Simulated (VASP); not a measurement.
Set up this calculation in VASP 6.6.1, as the native input.

```yaml
Task: single point
Functional: PBE
Potentials_or_basis: VASP PAW PBE potentials, release 64 (Dy_3, Ga_d, S), 4f in core
Cutoff: 500 eV
k_mesh: 3 × 3 × 3
Occupations: gaussian, width 0.2 eV
Spin: no spin polarisation
Dipole_correction: no
Mended: yes
Further_INCAR_settings: ALGO = Normal; EDIFF = 1e-06; NBANDS = 35
```

The structure of Dy3GaS2 lies in POSCAR:

```
Dy3GaS2
1.0
    5.4617056766      0.0000000000      0.0000000000
    0.0000000000      5.4617056766      0.0000000000
    0.0000000000      0.0000000000      5.3786080993
Dy Ga S
3 1 2
Direct
    0.0000000000      0.5000000000      0.5805860872
    0.5000000000      0.0000000000      0.4194139128
    0.5000000000      0.5000000000      0.0000000000
    0.0000000000      0.0000000000      0.5000000000
    0.0000000000      0.0000000000      0.0000000000
    0.5000000000      0.5000000000      0.5000000000
```

The cell was built from a structure type or drawn by symmetry, and may not be a known phase.

The input as run:

INCAR

```
SYSTEM = Dy3GaS2
PREC = Accurate ; ENCUT = 500
EDIFF = 1E-6 ; ISMEAR = 0
SIGMA = 0.2 ; LREAL = .False.
LASPH = .True. ; NELM = 200
ALGO = Normal ; ISIF = 2
LWAVE = .False. ; LCHARG = .True.
GGA = PE ; LELF = .True.
LVHAR = .True. ; NBANDS = 35
GGA_COMPAT = .False. ; LMAXMIX = 6
```

KPOINTS

```
regular mesh
0
Gamma
  3 3 3
  0 0 0
```

Potentials or basis: VASP PAW PBE potentials, release 64 (Dy_3, Ga_d, S), 4f in core.

The run is started by

```sh
$ cat potpaw_PBE.64/Dy_3/POTCAR potpaw_PBE.64/Ga_d/POTCAR potpaw_PBE.64/S/POTCAR > POTCAR
$ mpirun -np 1 vasp_std > vasp.out
```

Results of the run:

| Property | Result |
| --- | --- |
| Pressure | -0.5 GPa |
| Largest force | 0.028 eV/Å |
| Band gap on the k mesh | zero (bands 26 and 27 overlap by 0.60 eV) |

Caveat: the k points lie up to 0.39 Å⁻¹ apart, too coarse for converged energies and pressures of a metal; spin-orbit coupling is left out, which moves the levels of the heavy elements; the 4f electrons are frozen in the core, so they carry no moment and show no levels; the run has no spin polarisation.

It took 35 s on 1 thread of Intel(R) Xeon(R) Platinum 8488C (Sapphire Rapids), with other jobs on the host, peak memory 0.25 GiB.
